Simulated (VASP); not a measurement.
AlRu:

```
Al Ru
1.0
     2.98250    0.00000    0.00000
     0.00000    2.98250    0.00000
     0.00000    0.00000    2.98250
Al Ru
1 1
Direct
  0.00000 0.00000 0.00000
  0.50000 0.50000 0.50000
```

```yaml
Program: VASP 6.6.1
Task: relaxation of cell and atoms
Functional: PBE
Potentials_or_basis: VASP PAW PBE potentials, release 64 (Al, Ru_pv)
Cutoff: 500 eV
k_mesh: 13 × 13 × 13
Occupations: methfessel-paxton, width 0.1 eV
Spin: no spin polarisation
```

At the start: pressure 4.5 GPa; volume 13.27 Å³/atom.

Q: How do energy, volume and symmetry change on relaxing?

A: Over 3 steps the energy falls by 3.8 meV/atom and the volume is 13.55 Å³/atom (+2.1 %); space group Pm-3m (No. 221, to 0.1 Å) before and after.

The path:
```
step  energy change (eV)  largest force (eV/Å)  pressure (GPa)  volume (Å³)
   1              0.0000                0.0000            4.48        26.53
   2              0.0098                0.0000           -6.12        27.98
   3             -0.0077                0.0000           -0.03        27.10
```

Final structure:
```yaml
crystal:
  lattice:
    - [3.00353, 0.00000, 0.00000]
    - [0.00000, 3.00353, 0.00000]
    - [0.00000, 0.00000, 3.00353]
  atoms:
    - { symbol: Al, position: [0.00000, 0.00000, 0.00000] }
    - { symbol: Ru, position: [0.50000, 0.50000, 0.50000] }
```

Timing: the PBE cell relaxation behind this (2 atoms in its input) took 34 s on one MPI rank of Intel Xeon 8481C. Command: `mpirun -np 1 vasp_std > vasp.out`. The host was shared with other jobs, which can slow a run.
